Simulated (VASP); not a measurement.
# Ni (Fd-3m) in VASP: further runs

Runs on Ni. Level: RPBE. Tasks: single point, relaxation of cell and atoms.

All numbers are computed with VASP 6.6.1; they aren't measurements. Logs are shortened: lines on timing, memory, paths and dates and some standing lists are left out, and cuts for length are marked.

## Step 1: The cell of the first run

The structure is cubic, space group Fd-3m (No. 227). Conventional cell: a = 5.161 Å, b = 5.161 Å, c = 5.161 Å, α = 90.00°, β = 90.00°, γ = 90.00°. Within 3.0 Å of Ni (site symmetry -43m) lie 4 Ni at 2.23 Å.

## Step 2: Single point, RPBE

The input, INCAR:

```
SYSTEM = Ni
ALGO     = Normal         ! electronic algorithm
EDIFF    = 1E-6           ! SCF threshold, eV
ENCUT    = 520            ! plane-wave cutoff, eV
GGA      = RP             ! functional
ISIF     = 2              ! what is computed and relaxed
ISMEAR   = -1             ! smearing method
LASPH    = .TRUE.         ! aspherical terms in the spheres
LCHARG   = .FALSE.        ! write CHGCAR
LREAL    = .FALSE.        ! projectors in reciprocal space
LWAVE    = .FALSE.        ! write WAVECAR
NBANDS   = 17             ! bands
NELM     = 80             ! most SCF steps
PREC     = Accurate       ! precision mode
SIGMA    = 0.1            ! smearing width, eV
```

The input, KPOINTS:

```
k-points
0
G
  11 11 11
  0 0 0
```

The input, POSCAR:

```
Ni
1.0
    0.0000000000      2.5803693435      2.5803693435
    2.5803693435      0.0000000000      2.5803693435
    2.5803693435      2.5803693435      0.0000000000
Ni
2
Direct
    0.1250000000      0.1250000000      0.1250000000
    0.8750000000      0.8750000000      0.8750000000
```

Potentials or basis: VASP PAW PBE potentials, release 64 (Ni).

Launch:

```bash
$ cat potpaw_PBE.64/Ni/POTCAR > POTCAR
$ mpirun -np 1 vasp_std > vasp.out
```

OUTCAR:

```text
SYSTEM = Ni
   EDIFF = 1E-6
   ENCUT = 520
   GGA = RP
   ISIF = 2
   ISMEAR = -1
   LASPH = .TRUE.
   LREAL = .FALSE.
   NELM = 80
   PREC = Accurate

 ion  position               nearest neighbor table
   1  0.125  0.125  0.125-   2 2.23   2 2.23   2 2.23   2 2.23
   2  0.875  0.875  0.875-   1 2.23   1 2.23   1 2.23   1 2.23

  LATTYP: Found a face centered cubic cell.
 ALAT       =     5.1607386870

  Lattice vectors:

 A1 = (   0.0000000000,   2.5803693435,   2.5803693435)
 A2 = (   2.5803693435,   0.0000000000,   2.5803693435)
 A3 = (   2.5803693435,   2.5803693435,   0.0000000000)

Analysis of symmetry for initial positions (statically):
=====================================================================
 Subroutine PRICEL returns:
 Original cell was already a primitive cell.

 Routine SETGRP: Setting up the symmetry group for a
 face centered cubic supercell.

 Subroutine GETGRP returns: Found 48 space group operations
 (whereof 12 operations were pure point group operations)
 out of a pool of 48 trial point group operations.

The static configuration has the point symmetry D_3d.
 The point group associated with its full space group is O_h .

Analysis of symmetry for dynamics (positions and initial velocities):
=====================================================================
 Subroutine PRICEL returns:
 Original cell was already a primitive cell.

 Routine SETGRP: Setting up the symmetry group for a
 face centered cubic supercell.

 Subroutine GETGRP returns: Found 48 space group operations
 (whereof 12 operations were pure point group operations)
 out of a pool of 48 trial point group operations.

The dynamic configuration has the point symmetry D_3d.
 The point group associated with its full space group is O_h .

 Subroutine INISYM returns: Found 48 space group operations
 (whereof 12 operations are pure point group operations),
 and found     1 'primitive' translations

----------------------------------------------------------------------------------------

                                     Primitive cell

  volume of cell :      34.3618

  direct lattice vectors                    reciprocal lattice vectors
     0.000000000  2.580369344  2.580369344    -0.193770710  0.193770710  0.193770710
     2.580369344  0.000000000  2.580369344     0.193770710 -0.193770710  0.193770710
     2.580369344  2.580369344  0.000000000     0.193770710  0.193770710 -0.193770710

  length of vectors
     3.649193322  3.649193322  3.649193322     0.335620715  0.335620715  0.335620715

  position of ions in fractional coordinates (direct lattice)
     0.125000000  0.125000000  0.125000000
     0.875000000  0.875000000  0.875000000

  ion indices of the primitive-cell ions
   primitive index   ion index
                 1           1
                 2           2

----------------------------------------------------------------------------------------

 KPOINTS: k-points

Automatic generation of k-mesh.
 Grid dimensions read from file:
 generate k-points for:   11   11   11

 Generating k-lattice:

  Cartesian coordinates                     Fractional coordinates (reciprocal lattice)
    -0.017615519  0.017615519  0.017615519     0.090909091  0.000000000  0.000000000
     0.017615519 -0.017615519  0.017615519     0.000000000  0.090909091  0.000000000
     0.017615519  0.017615519 -0.017615519     0.000000000  0.000000000  0.090909091

  Length of vectors
     0.030510974  0.030510974  0.030510974

  Shift w.r.t. Gamma in fractional coordinates (k-lattice)
     0.000000000  0.000000000  0.000000000

 Subroutine IBZKPT returns following result:
 ===========================================

 Found     56 irreducible k-points:

 Following reciprocal coordinates:
            Coordinates               Weight
  0.000000  0.000000  0.000000      1.000000
  0.090909  0.000000  0.000000      8.000000
  0.181818  0.000000  0.000000      8.000000
  0.272727  0.000000  0.000000      8.000000
  0.363636  0.000000  0.000000      8.000000
  0.454545  0.000000  0.000000      8.000000
[... 16 lines left out ...]
 -0.272727  0.181818  0.000000     24.000000
 -0.181818  0.181818  0.000000     12.000000
 [... further k-points ...]
   k-points           NKPTS =     56   k-points in BZ     NKDIM =     56   number of bands    NBANDS=     17
   number of dos      NEDOS =    301   number of ions     NIONS =      2
   total plane-waves  NPLWV =  21952
   dimension x,y,z NGX =    28 NGY =   28 NGZ =   28
   dimension x,y,z NGXF=    56 NGYF=   56 NGZF=   56
   ions per type =               2
   NGX,Y,Z   is equivalent  to a cutoff of  12.76, 12.76, 12.76 a.u.
   NGXF,Y,Z  is equivalent  to a cutoff of  25.51, 25.51, 25.51 a.u.
 SYSTEM =  Ni
   PREC   = accura    normal or accurate (medium, high low for compatibility)
   ISTART =      0    job   : 0-new  1-cont  2-samecut
   ICHARG =      2    charge: 1-file 2-atom 10-const
   ISPIN  =      1    spin polarized calculation?
   LNONCOLLINEAR =      F non collinear calculations
   LSORBIT =      F    spin-orbit coupling
   LASPH  =      T    aspherical Exc in radial PAW
   ENCUT  =  520.0 eV  38.22 Ry    6.18 a.u.   6.79  6.79  6.79*2*pi/ulx,y,z
   NELM   =     80;   NELMIN=  2; NELMDL= -5     # of ELM steps
   EDIFF  = 0.1E-05   stopping-criterion for ELM
   LREAL  =      F    real-space projection
   EDIFFG = 0.1E-04   stopping-criterion for IOM
   NSW    =      0    number of steps for IOM
   IBRION =     -1    ionic relax: 0-MD 1-quasi-New 2-CG
   NFREE  =      0    steps in history (QN), initial steepest desc. (CG)
   ISIF   =      2    stress and relaxation
   ISYM   =      2    0-nonsym 1-usesym 2-fastsym
   POTIM  = 0.5000    time-step for ionic-motion
   TEBEG  =    0.0;   TEEND  =   0.0 temperature during run
   PSTRESS=    0.0 pullay stress
   NELECT =      20.0000    total number of electrons
   NUPDOWN=      -1.0000    fix difference up-down
   EMIN   =  10.00;   EMAX   =-10.00  energy-range for DOS
   EFERMI =   0.00;   METHOD = LEGACY
   ISMEAR =    -1;   SIGMA  =   0.10  broadening in eV -4-tet -1-fermi 0-gaus
   EFERMI_NEDOS =   21; number of points for ismear=-14 and -15
   IALGO  =     38    algorithm
   IMIX   =      4    mixing-type and parameters
     AMIX     =   0.40;   BMIX     =  1.00
     AMIX_MAG =   1.60;   BMIX_MAG =  1.00
  volume/ion in A,a.u.               =      17.18       115.94
  Fermi-wavevector in a.u.,A,eV,Ry     =   1.366867  2.583004 25.420114  1.868326
  Thomas-Fermi vector in A             =   2.492970
   LORBIT       =      0    0 simple, 1 ext, 2 COOP (PROOUT), +10 PAW based schemes
   GGA     = RP    functional components
   LHFCALC =     F    Hartree Fock is set to
   AEXX    =    0.0000 exact exchange contribution
   IVDW    =     0    specifies the selected vdW correction
   LEPSILON=     F    determine dielectric tensor
   LRPA    =     F    only Hartree local field effects (RPA)
 non-spin polarized calculation
  energy-cutoff  :      520.00
  volume of cell :       34.36
 maximum number of plane-waves:       941
   NGX = 13   NGY = 13   NGZ = 13

 number of electron      20.0000021 magnetization

 Free energy of the ion-electron system (eV)
  ---------------------------------------------------
  ext. energy  EPLUGINS =         0.00000000
  ---------------------------------------------------
  free energy    TOTEN  =        -7.56712434 eV

  energy without entropy =       -7.34836143  energy(sigma->0) =       -7.45774288

 E-fermi :   4.3357     XC(G=0): -10.3317

 val. band max:        4.3333855575   @ k =   0.2727   0.1818   0.0909
 cond. band min:       4.3403567354   @ k =  -0.1818   0.1818   0.0000
 fundamental gap:      0.0069711779
 Fermi energy:         4.3356845878

 k-point     1 :       0.0000    0.0000    0.0000
  band No.  band energies     occupation
      1      -1.8349      2.00000
      2       1.9023      2.00000
      3       1.9023      2.00000
      4       1.9370      2.00000
      5       1.9370      2.00000
      6       1.9370      2.00000
[... 9 lines left out ...]
     16      16.5257      0.00000
     17      16.5257      0.00000

 k-point     2 :       0.0909    0.0000    0.0000
  band No.  band energies     occupation
      1      -1.6914      2.00000
      2       1.8098      2.00000
      3       1.8098      2.00000
      4       1.9423      2.00000
      5       2.0575      2.00000
      6       2.0575      2.00000
[... 9 lines left out ...]
     16      17.3953      0.00000
     17      17.3953      0.00000

 k-point     3 :       0.1818    0.0000    0.0000
  band No.  band energies     occupation
      1      -1.2703      2.00000
      2       1.7527      2.00000
      3       1.7527      2.00000
      4       1.9636      2.00000
      5       2.1766      2.00000
      6       2.1766      2.00000
[... 9 lines left out ...]
     16      18.1474      0.00000
     17      18.1474      0.00000

 k-point     4 :       0.2727    0.0000    0.0000
  band No.  band energies     occupation
      1      -0.6071      2.00000
      2       1.7544      2.00000
      3       1.7544      2.00000
      4       2.0082      2.00000
      5       2.2204      2.00000
      6       2.2204      2.00000
[... 9 lines left out ...]
     16      17.7567      0.00000
     17      17.7567      0.00000
[... 343 lines left out ...]
      1       1.0147      2.00000
      2       1.7310      2.00000
      3       1.7553      2.00000
      4       1.9605      2.00000
      5       2.1517      2.00000
      6       2.4469      2.00000
[... 9 lines left out ...]
     16      18.5835      0.00000
     17      19.3816      0.00000

 k-point    23 :      -0.2727    0.1818    0.0000
  band No.  band energies     occupation
      1       0.3408      2.00000
      2       1.6669      2.00000
      3       1.8502      2.00000
      4       1.9599      2.00000
      5       2.1161      2.00000
      6       2.4964      2.00000
[... 9 lines left out ...]
     16      18.4032      0.00000
     17      19.2501      0.00000

 k-point    24 :      -0.1818    0.1818    0.0000
  band No.  band energies     occupation
      1      -0.3856      2.00000
      2       1.6302      2.00000
      3       1.8889      2.00000
      4       1.9309      2.00000
      5       2.1469      2.00000
      6       2.4351      2.00000
[... 9 lines left out ...]
     16      18.0690      0.00000
     17      19.0927      0.00000

 [... further k-points ...]

------------------------ aborting loop because EDIFF is reached ----------------------------------------

  FORCE on cell =-STRESS in cart. coord.  units (eV):
  Direction    XX          YY          ZZ          XY          YZ          ZX
  --------------------------------------------------------------------------------------
  -------------------------------------------------------------------------------------
  Total        0.0247646      0.0247646      0.0247646     -0.0000000     -0.0000000      0.0000000
  in kB        1.1546906      1.1546906      1.1546906     -0.0000000     -0.0000000      0.0000000
  external PRESSURE =       1.1546906 kB  Pullay stress =       0.0000000 kB

 VOLUME and BASIS-vectors are now :
 -----------------------------------------------------------------------------
  energy-cutoff  :      520.00
  volume of cell :       34.36
      direct lattice vectors                 reciprocal lattice vectors
     0.000000000  2.580369344  2.580369344    -0.193770710  0.193770710  0.193770710
     2.580369344  0.000000000  2.580369344     0.193770710 -0.193770710  0.193770710
     2.580369344  2.580369344  0.000000000     0.193770710  0.193770710 -0.193770710

 POSITION                                       TOTAL-FORCE (eV/Angst)
 -----------------------------------------------------------------------------------
      0.64509      0.64509      0.64509        -0.000000      0.000000     -0.000000
      4.51565      4.51565      4.51565         0.000000     -0.000000      0.000000
 -----------------------------------------------------------------------------------
    total drift:                                0.000000      0.000000     -0.000000

  FREE ENERGIE OF THE ION-ELECTRON SYSTEM (eV)
  ---------------------------------------------------
  free  energy   TOTEN  =        -7.5671243369 eV

  energy  without entropy=       -7.3483614260  energy(sigma->0) =       -7.45774288
```

Wall time 24 s (1 thread of Intel Xeon 6975P-C, shared host); peak memory 0.17 GiB.

Results:

```yaml
Free_energy: -7.5671 eV
Pressure: 0.1 GPa
Band_gap_on_the_k_mesh: zero (band 10 reaches 4.40 eV, above the bottom of band 11 at 4.13 eV)
```

Caveat: the PAW data sets were made with another functional, which shifts forces and pressure a little; the run has no spin polarisation. Spin polarisation is off, so any magnetic state and its effect on volume and gap are missing.

## Step 3: Relaxation of cell and atoms, RPBE

This run uses another cell than the first one, of 14.77 Å³/atom, 0.860 times its volume.

The input, INCAR:

```
SYSTEM = Ni
PREC = Accurate ; ENCUT = 600
EDIFF = 1E-7 ; ISMEAR = -1
SIGMA = 0.1 ; LREAL = .False.
LASPH = .True. ; NELM = 100
ALGO = Normal ; ISIF = 3
LWAVE = .False. ; LCHARG = .False.
GGA = RP ; IBRION = 2
NSW = 80 ; EDIFFG = -0.01
```

The input, KPOINTS:

```
regular mesh
0
Gamma
  11 11 11
  0 0 0
```

The input, POSCAR:

```
Ni
1.0
    0.0000000000      2.4534603088      2.4534603088
    2.4534603088      0.0000000000      2.4534603088
    2.4534603088      2.4534603088      0.0000000000
Ni
2
Direct
    0.1250000000      0.1250000000      0.1250000000
    0.8750000000      0.8750000000      0.8750000000
```

Potentials or basis: VASP PAW PBE potentials, release 64 (Ni).

Launch:

```bash
$ cat potpaw_PBE.64/Ni/POTCAR > POTCAR
$ mpirun -np 1 vasp_std > vasp.out
```

It took 81 s on 1 thread of Intel Xeon 6975P-C, shared host; peak memory 0.18 GiB.

Results (log left out):

```yaml
Free_energy: -7.5651 eV
Relaxed_volume: 17.21 Å³/atom
Relaxed_cell: a = 3.651 Å, b = 3.651 Å, c = 3.651 Å, α = 60.00°, β = 60.00°, γ = 60.00°
Space_group_after_relaxing_to_0.05_Å: Fd-3m (No. 227)
Energy_gained_by_relaxing: 112.4 meV/atom
Ionic_steps: 5
Pressure_after_relaxing: 0.0 GPa
Band_gap_on_the_k_mesh: zero (band 10 reaches 4.39 eV, above the bottom of band 11 at 4.11 eV)
```

The path:
| step | energy change (eV) | largest force (eV/Å) | pressure (GPa) | volume (Å³) |
| --- | --- | --- | --- | --- |
| 1 | 0.0000 | 0.0000 | 17.09 | 29.54 |
| 2 | -0.1898 | 0.0000 | -4.41 | 36.80 |
| 3 | -0.2248 | 0.0000 | 0.11 | 34.38 |
| 4 | -0.2248 | 0.0000 | -0.14 | 34.48 |
| 5 | -0.2248 | 0.0000 | 0.02 | 34.41 |

Final structure:
```
Ni
1.0
     0.00000    2.58165    2.58165
     2.58165    0.00000    2.58165
     2.58165    2.58165    0.00000
Ni
2
Direct
  0.12500 0.12500 0.12500
  0.87500 0.87500 0.87500
```

Levels at points of the mesh, in eV from the Fermi level:
```
           k point  band 6  band 7  band 8  band 9  band 10  band 11  band 12  band 13  band 14
(0.00, 0.00, 0.00)   -2.39   -1.00   -1.00   -1.00    -0.09    -0.09    11.56    11.56    11.56
```

Caveat: the volume moved by over 15 % at a fixed basis, so the end points are rough; the PAW data sets were made with another functional, which shifts forces and pressure a little; the run has no spin polarisation. Spin polarisation is off, so any magnetic state and its effect on volume and gap are missing.
